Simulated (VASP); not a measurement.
# YZn7Ga15O32 (a cell with a defect) in VASP: single point with PBEsol

Aim: the single point of YZn7Ga15O32 (a cell with a defect) with PBEsol.

Everything below comes from runs of VASP 6.6.1. Logs are shortened: lines on timing, memory, paths and dates and some standing lists are left out, and cuts for length are marked.

**1. The cell of the first run**

The cell holds a defect, 55 atoms: a = 8.340 Å, b = 8.340 Å, c = 8.340 Å, α = 90.00°, β = 90.00°, γ = 90.00°.

**2. Single point, PBEsol**

INCAR

```
ALGO = Normal ; EDIFF = 1E-6
ENCUT = 520 ; GGA = PS
GGA_COMPAT = False ; ISIF = 2
ISMEAR = -1 ; ISYM = 0
LASPH = True ; LCHARG = True
LELF = True ; LREAL = Auto
LVHAR = True ; LWAVE = False
NBANDS = 274 ; NELM = 120
PREC = Accurate ; SIGMA = 0.05
```

KPOINTS

```
Automatic mesh
0
Gamma
  1 1 1
  0.25 0.25 0.25
```

POSCAR

```
YZn7Ga15O32
1.0
    8.3400160000      0.0000000000      0.0000000000
    0.0000000000      8.3400160000      0.0000000000
    0.0000000000      0.0000000000      8.3400160000
Zn Ga O Y
7 15 32 1
Direct
    0.8801020000      0.3719000000      0.3717510000
    0.3721100000      0.8799020000      0.3717370000
    0.3721630000      0.3719780000      0.8796490000
    0.8801540000      0.8799900000      0.8798240000
    0.6272000000      0.6269750000      0.1212240000
    0.6271210000      0.1214420000      0.6267400000
    0.1216590000      0.6269640000      0.6267560000
    0.4991340000      0.0007080000      0.0005260000
    0.7510110000      0.2496740000      0.0007350000
    0.7511070000      0.0009810000      0.2494750000
    0.0009440000      0.4988880000      0.0005380000
    0.2498660000      0.7508220000      0.0007440000
    0.0009970000      0.0007750000      0.4987870000
    0.2439260000      0.2437290000      0.4914280000
    0.2438370000      0.4914680000      0.2434780000
    0.4916170000      0.2436690000      0.2434590000
    0.7560500000      0.7558590000      0.5039990000
    0.2498490000      0.0009350000      0.7506930000
    0.7560350000      0.5041440000      0.7555030000
    0.0011530000      0.7509120000      0.2494480000
    0.0011320000      0.2496260000      0.7507050000
    0.5043460000      0.7557890000      0.7555610000
    0.5133160000      0.0077050000      0.2356270000
    0.7351520000      0.2399640000      0.2397470000
    0.5132900000      0.2358060000      0.0074710000
    0.7389030000      0.0117290000      0.0115550000
    0.0078570000      0.5131390000      0.2356300000
    0.2401220000      0.7349880000      0.2397450000
    0.0119100000      0.7387080000      0.0115460000
    0.2360130000      0.5131120000      0.0074810000
    0.0119070000      0.0117110000      0.7385450000
    0.2401340000      0.2399340000      0.7348570000
    0.0079130000      0.2358640000      0.5129910000
    0.2360650000      0.0077180000      0.5129750000
    0.2624140000      0.2622820000      0.2621450000
    0.4847960000      0.4846060000      0.2374990000
    0.4848200000      0.2378070000      0.4844120000
    0.2380200000      0.4846510000      0.4844260000
    0.5179670000      0.5177520000      0.7621950000
    0.7430730000      0.7428590000      0.7426180000
    0.5179800000      0.7625080000      0.5175360000
    0.7627250000      0.5177810000      0.5175210000
    0.7589720000      0.7587960000      0.2639770000
    0.9821510000      0.9819670000      0.2666210000
    0.9916900000      0.7633470000      0.4901060000
    0.7635460000      0.9915020000      0.4901010000
    0.7589340000      0.2641420000      0.7585250000
    0.9916780000      0.4903020000      0.7631170000
    0.9820360000      0.2667380000      0.9817150000
    0.7635020000      0.4903050000      0.9911880000
    0.2643500000      0.7587240000      0.7585360000
    0.4905180000      0.9914360000      0.7631060000
    0.4905140000      0.7632930000      0.9912210000
    0.2669590000      0.9818400000      0.9817120000
    0.4994890000      0.4992510000      0.4988990000
```

Potentials or basis: VASP PAW PBE potentials, release 64 (Zn, Ga_d, O, Y_sv).

Launch:

```bash
> cat potpaw_PBE.64/Zn/POTCAR potpaw_PBE.64/Ga_d/POTCAR potpaw_PBE.64/O/POTCAR potpaw_PBE.64/Y_sv/POTCAR > POTCAR
> mpirun -np 1 vasp_std > vasp.out
```

OUTCAR:

```text
EDIFF = 1E-6
   ENCUT = 520
   GGA = PS
   ISIF = 2
   ISMEAR = -1
   ISYM = 0
   LASPH = True
   LREAL = Auto
   NELM = 120
   PREC = Accurate

 ion  position               nearest neighbor table
   1  0.880  0.372  0.372-  33 1.95  27 1.95  24 1.97  42 1.98  55 3.51
   2  0.372  0.880  0.372-  34 1.95  23 1.95  28 1.97  41 1.98  55 3.51
   3  0.372  0.372  0.880-  30 1.95  25 1.95  32 1.97  39 1.98  55 3.51
   4  0.880  0.880  0.880-  26 1.95  31 1.95  29 1.95  40 1.98
   5  0.627  0.627  0.121-  36 1.94  50 1.94  53 1.94  43 1.96  55 3.49
   6  0.627  0.121  0.627-  37 1.94  52 1.94  46 1.94  47 1.96  55 3.49
   7  0.122  0.627  0.627-  38 1.94  45 1.94  48 1.94  51 1.96  55 3.49
   8  0.499  0.001  0.001-  54 1.95  25 1.97  23 1.97  53 1.98  52 1.98  26 2.00  16 2.87  22 2.89

   9  0.751  0.250  0.001-  49 1.94  25 1.99  26 1.99  24 2.00  50 2.01  47 2.02
  10  0.751  0.001  0.249-  44 1.94  23 1.99  26 1.99  24 2.00  46 2.01  43 2.02
  11  0.001  0.499  0.001-  49 1.95  30 1.96  27 1.97  48 1.98  50 1.98  29 2.00  15 2.87  19 2.89

  12  0.250  0.751  0.001-  54 1.94  30 1.99  29 1.99  28 2.00  53 2.01  51 2.02
  13  0.001  0.001  0.499-  44 1.95  34 1.96  33 1.97  45 1.98  46 1.98  31 2.00  14 2.87  17 2.89

  14  0.244  0.244  0.491-  35 1.92  34 1.98  33 1.98  37 2.01  38 2.01  32 2.03  13 2.87  55 3.01

  15  0.244  0.491  0.243-  35 1.92  27 1.98  30 1.98  38 2.01  36 2.01  28 2.03  11 2.87  55 3.01
[... 21 lines left out ...]
  32  0.240  0.240  0.735-   3 1.97  18 2.00  21 2.00  14 2.03
  33  0.008  0.236  0.513-   1 1.95  13 1.97  14 1.98  21 1.99
  34  0.236  0.008  0.513-   2 1.95  13 1.96  14 1.98  18 1.99
  35  0.262  0.262  0.262-  15 1.92  16 1.92  14 1.92
  36  0.485  0.485  0.237-   5 1.94  16 2.01  15 2.01  55 2.19
  37  0.485  0.238  0.484-   6 1.94  14 2.01  16 2.01  55 2.19
  38  0.238  0.485  0.484-   7 1.94  14 2.01  15 2.01  55 2.19
  39  0.518  0.518  0.762-   3 1.98  22 1.99  19 1.99  55 2.21
  40  0.743  0.743  0.743-   4 1.98  17 2.00  19 2.00  22 2.00
  41  0.518  0.763  0.518-   2 1.98  22 1.99  17 1.99  55 2.21
  42  0.763  0.518  0.518-   1 1.98  19 1.99  17 1.99  55 2.21
  43  0.759  0.759  0.264-   5 1.96  17 2.00  20 2.02  10 2.02
  44  0.982  0.982  0.267-  10 1.94  20 1.94  13 1.95
  45  0.992  0.763  0.490-   7 1.94  17 1.97  13 1.98  20 2.01
  46  0.764  0.992  0.490-   6 1.94  17 1.97  13 1.98  10 2.01
  47  0.759  0.264  0.759-   6 1.96  19 2.00  21 2.02   9 2.02
  48  0.992  0.490  0.763-   7 1.94  19 1.97  11 1.98  21 2.01
  49  0.982  0.267  0.982-  21 1.94   9 1.94  11 1.95
  50  0.764  0.490  0.991-   5 1.94  19 1.97  11 1.98   9 2.01
  51  0.264  0.759  0.759-   7 1.96  22 2.00  12 2.02  18 2.02
  52  0.491  0.991  0.763-   6 1.94  22 1.97   8 1.98  18 2.01
  53  0.491  0.763  0.991-   5 1.94  22 1.97   8 1.98  12 2.01
  54  0.267  0.982  0.982-  12 1.94  18 1.94   8 1.95
  55  0.499  0.499  0.499-  36 2.19  37 2.19  38 2.19  42 2.21  41 2.21  39 2.21  16 3.01  15 3.01
                            14 3.01  19 3.03  17 3.03  22 3.03   5 3.49   6 3.49   7 3.49   1 3.51

IMPORTANT INFORMATION: All symmetrisations will be switched off!
NOSYMM: (Re-)initialisation of all symmetry stuff for point group C_1.

----------------------------------------------------------------------------------------

                                     Primitive cell

  volume of cell :     580.0970

  direct lattice vectors                    reciprocal lattice vectors
     8.340016000  0.000000000  0.000000000     0.119903847  0.000000000  0.000000000
     0.000000000  8.340016000  0.000000000     0.000000000  0.119903847  0.000000000
     0.000000000  0.000000000  8.340016000     0.000000000  0.000000000  0.119903847

  length of vectors
     8.340016000  8.340016000  8.340016000     0.119903847  0.119903847  0.119903847

  position of ions in fractional coordinates (direct lattice)
     0.880102000  0.371900000  0.371751000
     0.372110000  0.879902000  0.371737000
     0.372163000  0.371978000  0.879649000
     0.880154000  0.879990000  0.879824000
     0.627200000  0.626975000  0.121224000
     0.627121000  0.121442000  0.626740000
[... 47 lines left out ...]
     0.266959000  0.981840000  0.981712000
     0.499489000  0.499251000  0.498899000

  ion indices of the primitive-cell ions
   primitive index   ion index
                 1           1
                 2           2
                 3           3
                 4           4
                 5           5
                 6           6
[... 47 lines left out ...]
                54          54
                55          55

----------------------------------------------------------------------------------------

 KPOINTS: Automatic mesh

Automatic generation of k-mesh.
 Grid dimensions read from file:
 generate k-points for:    1    1    1

 Generating k-lattice:

  Cartesian coordinates                     Fractional coordinates (reciprocal lattice)
     0.119903847  0.000000000  0.000000000     1.000000000  0.000000000  0.000000000
     0.000000000  0.119903847  0.000000000     0.000000000  1.000000000  0.000000000
     0.000000000  0.000000000  0.119903847     0.000000000  0.000000000  1.000000000

  Length of vectors
     0.119903847  0.119903847  0.119903847

  Shift w.r.t. Gamma in fractional coordinates (k-lattice)
     0.250000000  0.250000000  0.250000000

 Subroutine IBZKPT returns following result:
 ===========================================

 Found      4 irreducible k-points:

 Following reciprocal coordinates:
            Coordinates               Weight
  0.250000  0.250000  0.250000      2.000000
 -0.250000  0.250000  0.250000      2.000000
 -0.250000 -0.250000  0.250000      2.000000
  0.250000 -0.250000  0.250000      2.000000
   k-points           NKPTS =      4   k-points in BZ     NKDIM =      4   number of bands    NBANDS=    274
   number of dos      NEDOS =    301   number of ions     NIONS =     55
   total plane-waves  NPLWV = 262144
   dimension x,y,z NGX =    64 NGY =   64 NGZ =   64
   dimension x,y,z NGXF=   128 NGYF=  128 NGZF=  128
   ions per type =               7  15  32   1
   NGX,Y,Z   is equivalent  to a cutoff of  12.76, 12.76, 12.76 a.u.
   NGXF,Y,Z  is equivalent  to a cutoff of  25.51, 25.51, 25.51 a.u.
 SYSTEM =  unknown system
   PREC   = accura    normal or accurate (medium, high low for compatibility)
   ISTART =      0    job   : 0-new  1-cont  2-samecut
   ICHARG =      2    charge: 1-file 2-atom 10-const
   ISPIN  =      1    spin polarized calculation?
   LNONCOLLINEAR =      F non collinear calculations
   LSORBIT =      F    spin-orbit coupling
   LASPH  =      T    aspherical Exc in radial PAW
   ENCUT  =  520.0 eV  38.22 Ry    6.18 a.u.  15.51 15.51 15.51*2*pi/ulx,y,z
   NELM   =    120;   NELMIN=  2; NELMDL= -5     # of ELM steps
   EDIFF  = 0.1E-05   stopping-criterion for ELM
   LREAL  =      T    real-space projection
   EDIFFG = 0.1E-04   stopping-criterion for IOM
   NSW    =      0    number of steps for IOM
   IBRION =     -1    ionic relax: 0-MD 1-quasi-New 2-CG
   NFREE  =      0    steps in history (QN), initial steepest desc. (CG)
   ISIF   =      2    stress and relaxation
   ISYM   =      0    0-nonsym 1-usesym 2-fastsym
   POTIM  = 0.5000    time-step for ionic-motion
   TEBEG  =    0.0;   TEEND  =   0.0 temperature during run
   PSTRESS=    0.0 pullay stress
   NELECT =     482.0000    total number of electrons
   NUPDOWN=      -1.0000    fix difference up-down
   EMIN   =  10.00;   EMAX   =-10.00  energy-range for DOS
   EFERMI =   0.00;   METHOD = LEGACY
   ISMEAR =    -1;   SIGMA  =   0.05  broadening in eV -4-tet -1-fermi 0-gaus
   EFERMI_NEDOS =   21; number of points for ismear=-14 and -15
   IALGO  =     38    algorithm
   IMIX   =      4    mixing-type and parameters
     AMIX     =   0.40;   BMIX     =  1.00
     AMIX_MAG =   1.60;   BMIX_MAG =  1.00
  volume/ion in A,a.u.               =      10.55        71.18
  Fermi-wavevector in a.u.,A,eV,Ry     =   1.539065  2.908411 32.228406  2.368721
  Thomas-Fermi vector in A             =   2.645345
   LORBIT       =      0    0 simple, 1 ext, 2 COOP (PROOUT), +10 PAW based schemes
   GGA     = PS    functional components
   LHFCALC =     F    Hartree Fock is set to
   AEXX    =    0.0000 exact exchange contribution
   IVDW    =     0    specifies the selected vdW correction
   LEPSILON=     F    determine dielectric tensor
   LRPA    =     F    only Hartree local field effects (RPA)
 non-spin polarized calculation
  energy-cutoff  :      520.00
  volume of cell :      580.10
 maximum number of plane-waves:     15600
 NGX is ok and might be reduce to    64
   NGX = 31   NGY = 31   NGZ = 31

 number of electron     481.9999955 magnetization

 Free energy of the ion-electron system (eV)
  ---------------------------------------------------
  ext. energy  EPLUGINS =         0.00000000
  ---------------------------------------------------
  free energy    TOTEN  =      -334.25443002 eV

  energy without entropy =     -334.04205191  energy(sigma->0) =     -334.14824097

 E-fermi :   2.8568     XC(G=0): -11.8308

 val. band max:        2.8516385095   @ k =   0.2500   0.2500   0.2500
 cond. band min:       6.7314472048   @ k =  -0.2500   0.2500   0.2500
 fundamental gap:      3.8798086953
 Fermi energy:         2.8567548384

 k-point     1 :       0.2500    0.2500    0.2500
  band No.  band energies     occupation
      1     -36.4233      2.00000
      2     -17.6610      2.00000
      3     -17.1913      2.00000
      4     -17.1912      2.00000
      5     -15.7224      2.00000
      6     -15.4731      2.00000
[... 1013 lines left out ...]
    252       9.4374      0.00000
    253       9.6132      0.00000
 [bands above 253 left out]

------------------------ aborting loop because EDIFF is reached ----------------------------------------

  FORCE on cell =-STRESS in cart. coord.  units (eV):
  Direction    XX          YY          ZZ          XY          YZ          ZX
  --------------------------------------------------------------------------------------
  -------------------------------------------------------------------------------------
  Total       16.2205064     16.2236362     16.2410576      2.0213459      2.0302556      2.0263787
  in kB       44.7996209     44.8082652     44.8563817      5.5827807      5.6073886      5.5966808
  external PRESSURE =      44.8214226 kB  Pullay stress =       0.0000000 kB

 VOLUME and BASIS-vectors are now :
 -----------------------------------------------------------------------------
  energy-cutoff  :      520.00
  volume of cell :      580.10
      direct lattice vectors                 reciprocal lattice vectors
     8.340016000  0.000000000  0.000000000     0.119903847  0.000000000  0.000000000
     0.000000000  8.340016000  0.000000000     0.000000000  0.119903847  0.000000000
     0.000000000  0.000000000  8.340016000     0.000000000  0.000000000  0.119903847

 POSITION                                       TOTAL-FORCE (eV/Angst)
 -----------------------------------------------------------------------------------
      7.34006      3.10165      3.10041        -0.018938     -0.004186     -0.006350
      3.10340      7.33840      3.10029        -0.003427     -0.019281     -0.005212
      3.10385      3.10230      7.33629        -0.003498     -0.004704     -0.018005
      7.34050      7.33913      7.33775         0.020940      0.018249      0.019689
      5.23086      5.22898      1.01101         0.009783      0.008994     -0.034792
      5.23020      1.01283      5.22702         0.011494     -0.035542      0.009502
[... 47 lines left out ...]
      2.22644      8.18856      8.18749        -0.038597      0.006038      0.003725
      4.16575      4.16376      4.16083         0.123165      0.126060      0.124386
 -----------------------------------------------------------------------------------
    total drift:                                0.015353      0.019514      0.019881

  FREE ENERGIE OF THE ION-ELECTRON SYSTEM (eV)
  ---------------------------------------------------
  free  energy   TOTEN  =      -334.2544300235 eV

  energy  without entropy=     -334.0420519117  energy(sigma->0) =     -334.14824097
```

Wall time 68 min (1 thread of Intel Xeon 8259CL, shared host); peak memory 0.86 GiB.

What came out:

```
Free energy            : -334.2544 eV
Pressure               : 4.5 GPa
Largest force          : 0.317 eV/Å
Band gap on the k mesh : zero (bands 241 and 242 overlap by 0.01 eV)
```

Forces in eV/Å, atoms in the order of the input:
```
Zn  -0.019 -0.004 -0.006
Zn  -0.003 -0.019 -0.005
Zn  -0.003 -0.005 -0.018
Zn   0.021  0.018  0.020
Zn   0.010  0.009 -0.035
Zn   0.011 -0.036  0.010
Zn  -0.037  0.008  0.009
Ga  -0.067 -0.050 -0.049
Ga   0.098  0.011  0.029
Ga   0.094  0.030  0.011
Ga  -0.055 -0.063 -0.051
Ga   0.010  0.100  0.028
Ga  -0.055 -0.052 -0.071
Ga  -0.106 -0.103  0.270
Ga  -0.104  0.279 -0.103
Ga   0.279 -0.107 -0.106
Ga   0.004  0.006  0.018
Ga   0.012  0.027  0.100
Ga   0.004  0.022  0.013
Ga   0.028  0.097  0.012
Ga   0.027  0.013  0.098
Ga   0.022  0.005  0.006
O   -0.019  0.034  0.033
O   -0.070  0.005  0.005
O   -0.020  0.032  0.035
O   -0.045 -0.005 -0.005
O    0.036 -0.021  0.031
O    0.006 -0.070  0.006
O   -0.005 -0.046 -0.005
O    0.032 -0.022  0.036
O   -0.003 -0.004 -0.046
O    0.005  0.006 -0.071
O    0.035  0.030 -0.022
O    0.032  0.034 -0.019
O    0.001 -0.003 -0.001
O   -0.081 -0.082  0.045
O   -0.082  0.046 -0.082
O    0.046 -0.084 -0.083
O   -0.015 -0.016 -0.084
O   -0.003 -0.004 -0.005
O   -0.015 -0.086 -0.016
O   -0.087 -0.013 -0.014
O   -0.004 -0.003 -0.009
O    0.001  0.001 -0.040
O   -0.014 -0.023  0.037
O   -0.023 -0.015  0.038
O   -0.004 -0.008 -0.001
O   -0.014  0.036 -0.023
O    0.005 -0.038  0.005
O   -0.022  0.038 -0.014
O   -0.008 -0.001  0.000
O    0.038 -0.014 -0.022
O    0.039 -0.024 -0.015
O   -0.039  0.006  0.004
Y    0.123  0.126  0.124
```

Caveat: the k points lie up to 0.38 Å⁻¹ apart; the PAW data sets were made with another functional, which shifts forces and pressure a little.

The gap in the log of VASP goes by the Fermi energy; the results here count the filled bands.